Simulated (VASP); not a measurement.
# Nb (Im-3m) in VASP: further runs

Aim: see how the results for Nb move with the level of theory and the settings. Levels: PBE, r2SCAN. Tasks: single point.

Everything below comes from runs of VASP 6.6.1. Logs are shortened: lines on timing, memory, paths and dates and some standing lists are left out, and cuts for length are marked.

### Step 1. The cell of the first run

It takes space group Im-3m (No. 229, cubic). The conventional cell has a = 3.315 Å, b = 3.315 Å, c = 3.315 Å, α = 90.00°, β = 90.00°, γ = 90.00°. Within 3.8 Å of Nb (site symmetry m-3m) lie 14 Nb at 2.87 to 3.32 Å.

### Step 2. Single point, PBE (18.22 Å³/atom)

Contents of INCAR:

```
SYSTEM = Nb
PREC = Accurate
ENCUT = 500
EDIFF = 1E-6
ISMEAR = 0
SIGMA = 0.05
LREAL = .FALSE.
LASPH = .TRUE.
NELM = 120
ALGO = Normal
ISIF = 2
LWAVE = .FALSE.
LCHARG = .FALSE.
GGA = PE
NBANDS = 12
GGA_COMPAT = .FALSE.
```

Contents of KPOINTS:

```
regular mesh
0
G
  8 8 8
  0 0 0
```

Contents of POSCAR:

```
Nb
1.0
   -1.6576404705      1.6576404705      1.6576404705
    1.6576404705     -1.6576404705      1.6576404705
    1.6576404705      1.6576404705     -1.6576404705
Nb
1
Direct
    0.0000000000      0.0000000000      0.0000000000
```

Potentials or basis: VASP PAW PBE potentials, release 64 (Nb_sv).

Started as:

```bash
> cat potpaw_PBE.64/Nb_sv/POTCAR > POTCAR
> mpirun -np 1 vasp_std > vasp.out
```

OUTCAR:

```text
SYSTEM = Nb
   PREC = Accurate
   ENCUT = 500
   EDIFF = 1E-6
   ISMEAR = 0
   LREAL = .FALSE.
   LASPH = .TRUE.
   NELM = 120
   ISIF = 2
   GGA = PE

 ion  position               nearest neighbor table
   1  0.000  0.000  0.000-

  LATTYP: Found a body centered cubic cell.
 ALAT       =     3.3152809410

  Lattice vectors:

 A1 = (  -1.6576404705,   1.6576404705,   1.6576404705)
 A2 = (   1.6576404705,  -1.6576404705,   1.6576404705)
 A3 = (   1.6576404705,   1.6576404705,  -1.6576404705)

Analysis of symmetry for initial positions (statically):
=====================================================================
 Subroutine PRICEL returns:
 Original cell was already a primitive cell.

 Routine SETGRP: Setting up the symmetry group for a
 body centered cubic supercell.

 Subroutine GETGRP returns: Found 48 space group operations
 (whereof 48 operations were pure point group operations)
 out of a pool of 48 trial point group operations.

The static configuration has the point symmetry O_h .

Analysis of symmetry for dynamics (positions and initial velocities):
=====================================================================
 Subroutine PRICEL returns:
 Original cell was already a primitive cell.

 Routine SETGRP: Setting up the symmetry group for a
 body centered cubic supercell.

 Subroutine GETGRP returns: Found 48 space group operations
 (whereof 48 operations were pure point group operations)
 out of a pool of 48 trial point group operations.

The dynamic configuration has the point symmetry O_h .

 Subroutine INISYM returns: Found 48 space group operations
 (whereof 48 operations are pure point group operations),
 and found     1 'primitive' translations

----------------------------------------------------------------------------------------

                                     Primitive cell

  volume of cell :      18.2193

  direct lattice vectors                    reciprocal lattice vectors
    -1.657640471  1.657640471  1.657640471     0.000000000  0.301633562  0.301633562
     1.657640471 -1.657640471  1.657640471     0.301633562  0.000000000  0.301633562
     1.657640471  1.657640471 -1.657640471     0.301633562  0.301633562  0.000000000

  length of vectors
     2.871117516  2.871117516  2.871117516     0.426574275  0.426574275  0.426574275

  position of ions in fractional coordinates (direct lattice)
     0.000000000  0.000000000  0.000000000

  ion indices of the primitive-cell ions
   primitive index   ion index
                 1           1

----------------------------------------------------------------------------------------

 KPOINTS: regular mesh

Automatic generation of k-mesh.
 Grid dimensions read from file:
 generate k-points for:    8    8    8

 Generating k-lattice:

  Cartesian coordinates                     Fractional coordinates (reciprocal lattice)
     0.000000000  0.037704195  0.037704195     0.125000000  0.000000000  0.000000000
     0.037704195  0.000000000  0.037704195     0.000000000  0.125000000  0.000000000
     0.037704195  0.037704195  0.000000000     0.000000000  0.000000000  0.125000000

  Length of vectors
     0.053321784  0.053321784  0.053321784

  Shift w.r.t. Gamma in fractional coordinates (k-lattice)
     0.000000000  0.000000000  0.000000000

 Subroutine IBZKPT returns following result:
 ===========================================

 Found     29 irreducible k-points:

 Following reciprocal coordinates:
            Coordinates               Weight
  0.000000  0.000000  0.000000      1.000000
  0.125000  0.000000  0.000000     12.000000
  0.250000  0.000000  0.000000     12.000000
  0.375000  0.000000  0.000000     12.000000
  0.500000  0.000000  0.000000      6.000000
  0.125000  0.125000  0.000000     24.000000
[... 16 lines left out ...]
 -0.250000  0.250000  0.250000      6.000000
 -0.375000  0.375000  0.250000     24.000000
 [... further k-points ...]
   k-points           NKPTS =     29   k-points in BZ     NKDIM =     29   number of bands    NBANDS=     12
   number of dos      NEDOS =    301   number of ions     NIONS =      1
   total plane-waves  NPLWV =  13824
   dimension x,y,z NGX =    24 NGY =   24 NGZ =   24
   dimension x,y,z NGXF=    48 NGYF=   48 NGZF=   48
   ions per type =               1
   NGX,Y,Z   is equivalent  to a cutoff of  13.90, 13.90, 13.90 a.u.
   NGXF,Y,Z  is equivalent  to a cutoff of  27.79, 27.79, 27.79 a.u.
 SYSTEM =  Nb
   PREC   = accura    normal or accurate (medium, high low for compatibility)
   ISTART =      0    job   : 0-new  1-cont  2-samecut
   ICHARG =      2    charge: 1-file 2-atom 10-const
   ISPIN  =      1    spin polarized calculation?
   LNONCOLLINEAR =      F non collinear calculations
   LSORBIT =      F    spin-orbit coupling
   LASPH  =      T    aspherical Exc in radial PAW
   ENCUT  =  500.0 eV  36.75 Ry    6.06 a.u.   5.23  5.23  5.23*2*pi/ulx,y,z
   NELM   =    120;   NELMIN=  2; NELMDL= -5     # of ELM steps
   EDIFF  = 0.1E-05   stopping-criterion for ELM
   LREAL  =      F    real-space projection
   EDIFFG = 0.1E-04   stopping-criterion for IOM
   NSW    =      0    number of steps for IOM
   IBRION =     -1    ionic relax: 0-MD 1-quasi-New 2-CG
   NFREE  =      0    steps in history (QN), initial steepest desc. (CG)
   ISIF   =      2    stress and relaxation
   ISYM   =      2    0-nonsym 1-usesym 2-fastsym
   POTIM  = 0.5000    time-step for ionic-motion
   TEBEG  =    0.0;   TEEND  =   0.0 temperature during run
   PSTRESS=    0.0 pullay stress
   NELECT =      13.0000    total number of electrons
   NUPDOWN=      -1.0000    fix difference up-down
   EMIN   =  10.00;   EMAX   =-10.00  energy-range for DOS
   EFERMI =   0.00;   METHOD = LEGACY
   ISMEAR =     0;   SIGMA  =   0.05  broadening in eV -4-tet -1-fermi 0-gaus
   EFERMI_NEDOS =   21; number of points for ismear=-14 and -15
   IALGO  =     38    algorithm
   IMIX   =      4    mixing-type and parameters
     AMIX     =   0.40;   BMIX     =  1.00
     AMIX_MAG =   1.60;   BMIX_MAG =  1.00
  volume/ion in A,a.u.               =      18.22       122.95
  Fermi-wavevector in a.u.,A,eV,Ry     =   1.462892  2.764465 29.117190  2.140053
  Thomas-Fermi vector in A             =   2.579052
   LORBIT       =      0    0 simple, 1 ext, 2 COOP (PROOUT), +10 PAW based schemes
   GGA     = PE    functional components
   LHFCALC =     F    Hartree Fock is set to
   AEXX    =    0.0000 exact exchange contribution
   IVDW    =     0    specifies the selected vdW correction
   LEPSILON=     F    determine dielectric tensor
   LRPA    =     F    only Hartree local field effects (RPA)
 non-spin polarized calculation
 Gauss-broadening in eV      SIGMA  =   0.05
  energy-cutoff  :      500.00
  volume of cell :       18.22
 maximum number of plane-waves:       476
 NGX is ok and might be reduce to    24

 number of electron      12.9999999 magnetization

 Free energy of the ion-electron system (eV)
  ---------------------------------------------------
  ext. energy  EPLUGINS =         0.00000000
  ---------------------------------------------------
  free energy    TOTEN  =       -10.24294079 eV

  energy without entropy =      -10.24102322  energy(sigma->0) =      -10.24198200

 E-fermi :  10.8509     XC(G=0): -12.4453

 val. band max:       10.8154628487   @ k =  -0.2500   0.2500   0.1250
 cond. band min:      10.9079403183   @ k =   0.2500   0.0000   0.0000
 fundamental gap:      0.0924774696
 Fermi energy:        10.8509374793

 k-point     1 :       0.0000    0.0000    0.0000
  band No.  band energies     occupation
      1     -43.3952      2.00000
      2     -18.7144      2.00000
      3     -18.7144      2.00000
      4     -18.7144      2.00000
      5       5.0932      2.00000
      6      11.3719      0.00000
      7      11.3719      0.00000
      8      11.3719      0.00000
      9      14.2442      0.00000
     10      14.2442      0.00000
     11      25.2076      0.00000
     12      25.2076      0.00000

 k-point     2 :       0.1250    0.0000    0.0000
  band No.  band energies     occupation
      1     -43.3616      2.00000
      2     -18.9186      2.00000
      3     -18.7768      2.00000
      4     -18.7160      2.00000
      5       5.7047      2.00000
      6      11.0092      0.00001
      7      11.2466      0.00000
      8      11.9724      0.00000
      9      13.8009      0.00000
     10      14.2555      0.00000
     11      25.6340      0.00000
     12      26.2777      0.00000

 k-point     3 :       0.2500    0.0000    0.0000
  band No.  band energies     occupation
      1     -43.2795      2.00000
      2     -19.3918      2.00000
      3     -18.9247      2.00000
      4     -18.7201      2.00000
      5       7.0226      2.00000
      6      10.2549      2.00000
      7      10.9079      0.10690
      8      13.6517      0.00000
      9      13.7342      0.00000
     10      14.3941      0.00000
     11      25.3156      0.00000
     12      26.8170      0.00000

 k-point     4 :       0.3750    0.0000    0.0000
  band No.  band energies     occupation
      1     -43.1961      2.00000
      2     -19.8408      2.00000
      3     -19.0687      2.00000
      4     -18.7244      2.00000
      5       7.4644      2.00000
      6       9.6193      2.00000
      7      11.9452      0.00000
      8      14.1978      0.00000
      9      14.7225      0.00000
     10      15.9268      0.00000
     11      23.4961      0.00000
     12      24.3286      0.00000

 k-point     5 :       0.5000    0.0000    0.0000
  band No.  band energies     occupation
      1     -43.1612      2.00000
      2     -20.0206      2.00000
      3     -19.1272      2.00000
      4     -18.7262      2.00000
      5       7.3363      2.00000
      6       9.3815      2.00000
      7      13.2434      0.00000
      8      14.2660      0.00000
      9      14.9381      0.00000
     10      17.2759      0.00000
     11      22.6055      0.00000
     12      22.8640      0.00000
[... 228 lines left out ...]
      1     -43.0998      2.00000
      2     -19.6569      2.00000
      3     -19.6569      2.00000
      4     -18.9634      2.00000
      5       9.4438      2.00000
      6       9.4438      2.00000
      7       9.7600      2.00000
      8      14.7543      0.00000
      9      14.7543      0.00000
     10      21.3319      0.00000
     11      22.0635      0.00000
     12      22.0635      0.00000

 k-point    22 :       0.2500    0.2500    0.2500
  band No.  band energies     occupation
      1     -43.1429      2.00000
      2     -19.3769      2.00000
      3     -19.3769      2.00000
      4     -19.3769      2.00000
      5       9.9213      2.00000
      6       9.9213      2.00000
      7       9.9213      2.00000
      8      15.0685      0.00000
      9      15.0685      0.00000
     10      20.2937      0.00000
     11      22.8058      0.00000
     12      22.8058      0.00000

 k-point    23 :      -0.2500    0.2500    0.2500
  band No.  band energies     occupation
      1     -43.1806      2.00000
      2     -19.4183      2.00000
      3     -19.1540      2.00000
      4     -19.1540      2.00000
      5       8.5054      2.00000
      6       9.9664      2.00000
      7      11.9594      0.00000
      8      11.9594      0.00000
      9      13.4899      0.00000
     10      15.6672      0.00000
     11      25.5716      0.00000
     12      29.0354      0.00000

 k-point    24 :      -0.3750    0.3750    0.2500
  band No.  band energies     occupation
      1     -43.1095      2.00000
      2     -19.6840      2.00000
      3     -19.3104      2.00000
      4     -19.1940      2.00000
      5       8.6672      2.00000
      6       9.1757      2.00000
      7      11.9598      0.00000
      8      12.7026      0.00000
      9      15.4126      0.00000
     10      16.7457      0.00000
     11      24.6438      0.00000
     12      26.4811      0.00000

 [... further k-points ...]

------------------------ aborting loop because EDIFF is reached ----------------------------------------

  FORCE on cell =-STRESS in cart. coord.  units (eV):
  Direction    XX          YY          ZZ          XY          YZ          ZX
  --------------------------------------------------------------------------------------
  -------------------------------------------------------------------------------------
  Total       -0.0846035     -0.0846035     -0.0846035      0.0000000      0.0000000     -0.0000000
  in kB       -7.4399123     -7.4399123     -7.4399123      0.0000000      0.0000000     -0.0000000
  external PRESSURE =      -7.4399123 kB  Pullay stress =       0.0000000 kB

 VOLUME and BASIS-vectors are now :
 -----------------------------------------------------------------------------
  energy-cutoff  :      500.00
  volume of cell :       18.22
      direct lattice vectors                 reciprocal lattice vectors
    -1.657640471  1.657640471  1.657640471     0.000000000  0.301633562  0.301633562
     1.657640471 -1.657640471  1.657640471     0.301633562  0.000000000  0.301633562
     1.657640471  1.657640471 -1.657640471     0.301633562  0.301633562  0.000000000

 POSITION                                       TOTAL-FORCE (eV/Angst)
 -----------------------------------------------------------------------------------
      0.00000      0.00000      0.00000        -0.000000     -0.000000     -0.000000
 -----------------------------------------------------------------------------------
    total drift:                                0.000000      0.000000     -0.000000

  FREE ENERGIE OF THE ION-ELECTRON SYSTEM (eV)
  ---------------------------------------------------
  free  energy   TOTEN  =       -10.2429407853 eV

  energy  without entropy=      -10.2410232183  energy(sigma->0) =      -10.24198200
```

It took 6.6 s on 1 thread of Intel Xeon 8481C, shared host; peak memory 0.13 GiB.

Results:

```
Free energy            : -10.2429 eV
Pressure               : -0.7 GPa
Band gap on the k mesh : zero (an odd number of electrons rules out a gap without spin polarisation)
```

(Part 1 of 2 ends here.)

The gap in the log of VASP goes by the Fermi energy; the results here count the filled bands.